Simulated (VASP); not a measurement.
Set up this calculation in VASP 6.6.1, as the native input.

```
Task                   : single point
Functional             : PBE
Potentials or basis    : VASP PAW PBE potentials, release 64 (In_d, Sb, As)
Cutoff                 : 500 eV
k mesh                 : 4 × 4 × 2
Occupations            : gaussian, width 0.2 eV
Spin                   : no spin polarisation
Dipole correction      : no
Further INCAR settings : ALGO = Normal; EDIFF = 1e-06; NBANDS = 28
```

The structure of InSb2As3 lies in POSCAR:

```
InSb2As3
1.0
    4.6519058480      0.0000000000      0.0000000000
   -2.3259529240      4.0286686404      0.0000000000
    0.0000000000      0.0000000000      9.0976432553
In Sb As
1 2 3
Direct
    0.0000000000      0.0000000000      0.0409445641
    0.6666666667      0.3333333333      0.2685010676
    0.6666666667      0.3333333333      0.7324709499
    0.3333333333      0.6666666667      0.9337492524
    0.3333333333      0.6666666667      0.6494629727
    0.0000000000      0.0000000000      0.3748702034
```

The cell was generated, and may not be a known phase.

One way to write it, as run:

INCAR

```
PREC = Accurate
ENCUT = 500
EDIFF = 1E-6
ISMEAR = 0
SIGMA = 0.2
LREAL = F
LASPH = T
NELM = 120
ALGO = Normal
ISIF = 2
LWAVE = F
LCHARG = T
GGA = PE
LELF = T
LVHAR = T
NBANDS = 28
GGA_COMPAT = F
```

KPOINTS

```
regular mesh
0
Gamma
  4 4 2
```

Potentials or basis: VASP PAW PBE potentials, release 64 (In_d, Sb, As).

Launch:

```console
$ cat potpaw_PBE.64/In_d/POTCAR potpaw_PBE.64/Sb/POTCAR potpaw_PBE.64/As/POTCAR > POTCAR
$ mpirun -np 1 vasp_std > vasp.out
```

Results of the run:

- Pressure: -0.3 GPa
- Largest force: 0.084 eV/Å
- Band gap on the k mesh: zero (bands 19 and 20 overlap by 0.52 eV)

Caveat: the k points lie up to 0.39 Å⁻¹ apart, too coarse for converged energies and pressures of a metal; semilocal functionals underestimate gaps, and a narrow one can read as zero; spin-orbit coupling is left out, which moves the levels of the heavy elements.

Wall time 56 s on 1 thread of Intel Xeon 8481C (shared host), peak memory 0.3 GiB.
